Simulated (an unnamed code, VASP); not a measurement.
# One calculation of Si2Ni, two programs

Contents of INCAR:

```
SYSTEM = Si2Ni
PREC = Accurate
ENCUT = 600
EDIFF = 1E-6
ISMEAR = -4
SIGMA = 0.15
LREAL = .False.
LASPH = .True.
NELM = 200
ALGO = Normal
ISIF = 2
LWAVE = .False.
LCHARG = .False.
LMAXMIX = 4
LDAU = .True.
LDAUTYPE = 2
LDAUL = -1 2
LDAUU = 0 5
LDAUJ = 0 0
LDAUPRINT = 1
GGA = PE
NBANDS = 16
GGA_COMPAT = .False.
```

KPOINTS

```
Automatic mesh
0
Gamma
  16 16 16
  0 0 0
```

Contents of POSCAR:

```
Si2Ni
1.0
    0.0000000000      2.6417105182      2.7642640990
    2.6417105182      0.0000000000      2.7642640990
    2.6417105182      2.6417105182      0.0000000000
Si Ni
2 1
Direct
    0.2500000000      0.2500000000      0.2500000000
    0.7500000000      0.7500000000      0.7500000000
    0.0000000000      0.0000000000      0.0000000000
```

Input for the unnamed code:

```yaml
crystal:
  lattice:
    - [0.0, 2.6417105182, 2.764264099]
    - [2.6417105182, 0.0, 2.764264099]
    - [2.6417105182, 2.6417105182, 0.0]
  atoms:
    - { symbol: Si, position: [0.25, 0.25, 0.25] }
    - { symbol: Si, position: [0.75, 0.75, 0.75] }
    - { symbol: Ni, position: [0.0, 0.0, 0.0] }
basis:
  ecutwfc: 420
kpoints:
  mp_grid: { grid: [16, 16, 16] }
hamiltonian:
  xc: pbe
  hubbard: { sites: [{ species: Ni, l: d, u_eff: 5.0 }], double_counting: fll }
scf:
  occupations: { method: tetrahedron_uncorrected }
output:
  forces: true
  eigenvalues: true
  stress: true
```

Alike in both runs: task single point; functional PBE; k mesh 16 × 16 × 16; no spin polarisation; Hubbard terms Ni d U = 5.0 eV.

|  | VASP | unnamed code |
| --- | --- | --- |
| version | VASP 6.6.1 | unnamed code |
| potentials or method | VASP PAW PBE potentials, release 64 (Si, Ni) | scalar-relativistic, plane waves, PAW |
| plane-wave cutoff (eV) | 600 | 420 |
| occupations | tetrahedron | tetrahedron-uncorrected |
| valence electrons in the cell | 18 | 26 |

VASP gave:

- gap on the k mesh at the Fermi level (eV): none
- pressure (GPa): 2.0
- traceless stress, the component that is largest in VASP (GPa): -1.67

**Question.** Estimate the unnamed code's values.

**Answer.** gap on the k mesh at the Fermi level (eV): none; pressure (GPa): 6.8; traceless stress, the component that is largest in VASP (GPa): -1.45.

The programs project onto different local orbitals, so the same U acts differently, and such runs can settle in different states. A gap of «none» marks a metal or a gap that the smearing closes. VASP's potentials hold 18 valence electrons a cell and the unnamed code's 26, so a difference there can come from the potentials and not from the codes. The unnamed code's warnings: band table not solved further, filled band counts differ across k points.

Run times:

- unnamed code: 14 s of wall time on 2 threads of an Intel Xeon at 2.7 GHz, started by `dft run input.yaml --threads 2 --pin off --max-ram 5120MiB --backend cpu --events-out ev --progress --plain --runs-dir out`.

Each run was timed once on a shared host, so it is rough. A run may also have computed things that aren't shown. The unnamed code was a development build. These times show the scale of the cost.
